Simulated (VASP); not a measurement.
A run of VASP 6.6.1 is set up as follows.

The input INCAR:

```
PREC = Accurate ; ENCUT = 500
EDIFF = 1E-6 ; ISMEAR = 0
SIGMA = 0.2 ; LREAL = F
LASPH = T ; NELM = 120
ALGO = Normal ; ISIF = 2
LWAVE = F ; LCHARG = F
GGA = PE ; NBANDS = 36
GGA_COMPAT = F
```

The input KPOINTS:

```
Automatic mesh
0
Gamma
  3 3 3
```

POSCAR

```
Hf2Cl5
1.0
    4.7128927481     -4.6755214362     -0.0531739584
    4.7128927481      4.6755214362     -0.0531739584
   -4.0287759381      0.0000000000      4.7159134775
Hf Cl
2 5
Direct
    0.8384516970      0.1615483030      0.5000000000
    0.1615483030      0.8384516970      0.5000000000
    0.0000000000      0.5000000000      0.5000000000
    0.5000000000      0.0000000000      0.5000000000
    0.0000000000      0.5000000000      0.0000000000
    0.5000000000      0.0000000000      0.0000000000
    0.0000000000      0.0000000000      0.0000000000
```

Potentials or basis: VASP PAW PBE potentials, release 64 (Hf_pv, Cl).

Command:

```bash
$ cat potpaw_PBE.64/Hf_pv/POTCAR potpaw_PBE.64/Cl/POTCAR > POTCAR
$ mpirun -np 1 vasp_std > vasp.out
```

(1) Predict the pressure.

(2) Predict the band gap on the k mesh.

(3) What does it give for the largest force?

## Answers

(1) -0.4 GPa.

(2) zero (an odd number of electrons rules out a gap without spin polarisation).

(3) 0.033 eV/Å.

Caveat: the k points lie up to 0.41 Å⁻¹ apart, too coarse for converged energies and pressures of a metal; spin-orbit coupling is left out, which moves the levels of the heavy elements; an odd number of electrons without spin polarisation forces a metal; a magnetic or distorted state may lie lower.

Cost: the PBE single point behind this (7 atoms in its input) took 63 s on one MPI rank of Intel Xeon 8481C. The host was shared with other jobs, which can slow a run.
